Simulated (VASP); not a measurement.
# Eu (Im-3m) in VASP: relaxation of cell and atoms with PBEsol

Aim: the relaxation of cell and atoms of Eu with PBEsol.

Everything below comes from runs of VASP 6.6.1. Logs are shortened: lines on timing, memory, paths and dates and some standing lists are left out, and cuts for length are marked.

### Step 1. The cell of the first run

Symmetry: Im-3m, No. 229, cubic system. The conventional cell has a = 4.606 Å, b = 4.606 Å, c = 4.606 Å, α = 90.00°, β = 90.00°, γ = 90.00°. Within 5.2 Å of Eu (site symmetry m-3m) lie 14 Eu at 3.99 to 4.61 Å.

### Step 2. Relaxation of cell and atoms, PBEsol, collinear spin, ferromagnetic start

The input, INCAR:

```
PREC     = Accurate       # precision mode
ENCUT    = 600            # plane-wave cutoff, eV
EDIFF    = 1E-7           # SCF threshold, eV
ISMEAR   = 0              # smearing method
SIGMA    = 0.1            # smearing width, eV
LREAL    = False          # projectors in reciprocal space
LASPH    = True           # aspherical terms in the spheres
NELM     = 200            # most SCF steps
ALGO     = Normal         # electronic algorithm
ISIF     = 3              # what is computed and relaxed
LWAVE    = False          # write WAVECAR
LCHARG   = False          # write CHGCAR
ISPIN    = 2              # spin polarisation
MAGMOM   = 7              # initial moments
LORBIT   = 11             # projections on sites
LMAXMIX  = 6              # l up to which the mixer works
GGA      = PS             # functional
IBRION   = 2              # ionic algorithm
NSW      = 50             # ionic steps
EDIFFG   = -0.03          # ionic threshold
GGA_COMPAT= False        
NELMIN   = 4
```

The input, KPOINTS:

```
regular mesh
0
Gamma
  7 7 7
```

The input, POSCAR:

```
Eu
1.0
   -2.3030000000      2.3030000000      2.3030000000
    2.3030000000     -2.3030000000      2.3030000000
    2.3030000000      2.3030000000     -2.3030000000
Eu
1
Direct
    0.0000000000      0.0000000000      0.0000000000
```

Potentials or basis: VASP PAW PBE potentials, release 64 (Eu).

Run with:

```
$ cat potpaw_PBE.64/Eu/POTCAR > POTCAR
$ mpirun -np 1 vasp_std > vasp.out
```

OUTCAR:

```text
PREC = Accurate
   ENCUT = 600
   EDIFF = 1E-7
   ISMEAR = 0
   LREAL = False
   LASPH = True
   NELM = 200
   ISIF = 3
   ISPIN = 2
   LORBIT = 11
   GGA = PS
   IBRION = 2
   NSW = 50
   EDIFFG = -0.03
   NELMIN = 4

 ion  position               nearest neighbor table
   1  0.000  0.000  0.000-

  LATTYP: Found a body centered cubic cell.
 ALAT       =     4.6060000000

  Lattice vectors:

 A1 = (  -2.3030000000,   2.3030000000,   2.3030000000)
 A2 = (   2.3030000000,  -2.3030000000,   2.3030000000)
 A3 = (   2.3030000000,   2.3030000000,  -2.3030000000)

Analysis of symmetry for initial positions (statically):
=====================================================================
 Subroutine PRICEL returns:
 Original cell was already a primitive cell.

 Routine SETGRP: Setting up the symmetry group for a
 body centered cubic supercell.

 Subroutine GETGRP returns: Found 48 space group operations
 (whereof 48 operations were pure point group operations)
 out of a pool of 48 trial point group operations.

The static configuration has the point symmetry O_h .

Analysis of symmetry for dynamics (positions and initial velocities):
=====================================================================
 Subroutine PRICEL returns:
 Original cell was already a primitive cell.

 Routine SETGRP: Setting up the symmetry group for a
 body centered cubic supercell.

 Subroutine GETGRP returns: Found 48 space group operations
 (whereof 48 operations were pure point group operations)
 out of a pool of 48 trial point group operations.

The dynamic configuration has the point symmetry O_h .

Analysis of structural, dynamic, and magnetic symmetry:
=====================================================================
 Subroutine PRICEL returns:
 Original cell was already a primitive cell.

 Routine SETGRP: Setting up the symmetry group for a
 body centered cubic supercell.

 Subroutine GETGRP returns: Found 48 space group operations
 (whereof 48 operations were pure point group operations)
 out of a pool of 48 trial point group operations.

The overall configuration has the point symmetry O_h .

 Subroutine INISYM returns: Found 48 space group operations
 (whereof 48 operations are pure point group operations),
 and found     1 'primitive' translations

----------------------------------------------------------------------------------------

                                     Primitive cell

  volume of cell :      48.8587

  direct lattice vectors                    reciprocal lattice vectors
    -2.303000000  2.303000000  2.303000000     0.000000000  0.217108120  0.217108120
     2.303000000 -2.303000000  2.303000000     0.217108120  0.000000000  0.217108120
[... 94 lines left out ...]
   EFERMI_NEDOS =   21; number of points for ismear=-14 and -15
   IALGO  =     38    algorithm
   IMIX   =      4    mixing-type and parameters
     AMIX     =   0.40;   BMIX     =  1.00
     AMIX_MAG =   1.60;   BMIX_MAG =  1.00
  volume/ion in A,a.u.               =      48.86       329.71
  Fermi-wavevector in a.u.,A,eV,Ry     =   1.151447  2.175919 18.039008  1.325830
  Thomas-Fermi vector in A             =   2.288104
   LORBIT       =     11    0 simple, 1 ext, 2 COOP (PROOUT), +10 PAW based schemes
   GGA     = PS    functional components
   LHFCALC =     F    Hartree Fock is set to
   AEXX    =    0.0000 exact exchange contribution
   IVDW    =     0    specifies the selected vdW correction
   LEPSILON=     F    determine dielectric tensor
   LRPA    =     F    only Hartree local field effects (RPA)
 conjugate gradient relaxation of ions
 spin polarized calculation
 Gauss-broadening in eV      SIGMA  =   0.10
  energy-cutoff  :      600.00
  volume of cell :       48.86
 maximum number of plane-waves:      1647
   NGX = 15   NGY = 15   NGZ = 15

--------------------------------------- Ionic step        1  -------------------------------------------

 number of electron      17.0000002 magnetization       7.4614778

 Free energy of the ion-electron system (eV)
  ---------------------------------------------------
  ext. energy  EPLUGINS =         0.00000000
  ---------------------------------------------------
  free energy    TOTEN  =       -11.56530874 eV

  energy without entropy =      -11.55618874  energy(sigma->0) =      -11.56074874

------------------------ aborting loop because EDIFF is reached ----------------------------------------

  FORCE on cell =-STRESS in cart. coord.  units (eV):
  Direction    XX          YY          ZZ          XY          YZ          ZX
  --------------------------------------------------------------------------------------
  -------------------------------------------------------------------------------------
  Total       -0.8296759     -0.8296759     -0.8296759      0.0000000      0.0000000     -0.0000000
  in kB      -27.2067883    -27.2067883    -27.2067883      0.0000000      0.0000000     -0.0000000
  external PRESSURE =     -27.2067883 kB  Pullay stress =       0.0000000 kB
[... 94 lines left out ...]
--------------------------------------- Ionic step        4  -------------------------------------------

 number of electron      17.0000001 magnetization       7.2066634

 Free energy of the ion-electron system (eV)
  ---------------------------------------------------
  ext. energy  EPLUGINS =         0.00000000
  ---------------------------------------------------
  free energy    TOTEN  =       -11.68327349 eV

  energy without entropy =      -11.67491900  energy(sigma->0) =      -11.67909624

 E-fermi :   2.4551     XC(G=0):  -9.4861

 val. band max:        2.3971992654   @ k =   0.2857   0.1429   0.1429
 cond. band min:       2.4880567323   @ k =   0.2857   0.2857   0.0000
 fundamental gap:      0.0908574669
 Fermi energy:         2.4551036287

 spin component 1

 k-point     1 :       0.0000    0.0000    0.0000
  band No.  band energies     occupation
      1     -39.0860      1.00000
      2     -17.5219      1.00000
      3     -17.5219      1.00000
      4     -17.5219      1.00000
      5      -2.0905      1.00000
      6       1.9032      1.00000
[... 356 lines left out ...]
      2     -17.9827      1.00000
      3     -17.9584      1.00000
      4     -17.9584      1.00000
      5       1.1731      1.00000
      6       1.2255      1.00000
[... 8 lines left out ...]
     15       6.7925      0.00000
     16       7.5286      0.00000
 Fermi energy:         2.4551036287

 spin component 2

 k-point     1 :       0.0000    0.0000    0.0000
  band No.  band energies     occupation
      1     -36.0137      1.00000
      2     -15.1876      1.00000
      3     -15.1876      1.00000
      4     -15.1876      1.00000
      5      -1.2923      1.00000
      6       5.3840      0.00000
[... 397 lines left out ...]
  FREE ENERGIE OF THE ION-ELECTRON SYSTEM (eV)
  ---------------------------------------------------
  free  energy   TOTEN  =       -11.6832734851 eV

  energy  without entropy=      -11.6749190040  energy(sigma->0) =      -11.67909624

 reached required accuracy - stopping structural energy minimisation

 total charge

# of ion       s       p       d       f       tot
--------------------------------------------------
    1        2.090   5.672   0.356   6.602  14.720

 magnetization (x)

# of ion       s       p       d       f       tot
--------------------------------------------------
    1        0.000  -0.081   0.135   6.597   6.651
```

CONTCAR:

```text
Eu
   1.00000000000000
    -2.1012906351638727    2.1012906351638727    2.1012906351638727
     2.1012906351638727   -2.1012906351638727    2.1012906351638727
     2.1012906351638727    2.1012906351638727   -2.1012906351638727
  Eu
     1
Direct
     0.0000000000000000    0.0000000000000000    0.0000000000000000

  0.00000000E+00  0.00000000E+00  0.00000000E+00
```

Run time: 7.1 min. Hardware: 1 thread of Intel Xeon 8481C, shared host; peak memory 0.24 GiB.

What came out:

- Free energy: -11.6833 eV
- Relaxed volume: 37.11 Å³/atom
- Relaxed cell: a = 3.640 Å, b = 3.640 Å, c = 3.640 Å, α = 109.47°, β = 109.47°, γ = 109.47°
- Space group after relaxing (to 0.1 Å): Im-3m (No. 229)
- Energy gained by relaxing: 118.0 meV/atom
- Ionic steps: 4
- Pressure after relaxing: 0.1 GPa
- Net moment: 7.21 μB per cell
- Site moments: Eu +6.65 μB
- Valence electrons inside the program's atomic spheres: Eu 14.72

The path:
```csv
step,energy change (eV),largest force (eV/Å),pressure (GPa),volume (Å³)
1,0.0000,0.0000,-2.72,48.86
2,-0.0812,0.0000,-1.78,43.22
3,-0.1147,0.0000,-0.62,38.97
4,-0.1180,0.0000,0.09,37.11
```

Final structure:
```xyz
1
Lattice="-2.1013 2.1013 2.1013 2.1013 -2.1013 2.1013 2.1013 2.1013 -2.1013" Properties=species:S:1:pos:R:3 pbc="T T T"
Eu    0.0000    0.0000    0.0000
```

Caveat: the volume moved by over 15 % at a fixed basis, so the end points are rough; the PAW data sets were made with another functional, which shifts forces and pressure a little; spin-orbit coupling is left out, which moves the levels of the heavy elements; semilocal functionals describe open f shells poorly, which spoils levels, moments and volumes.
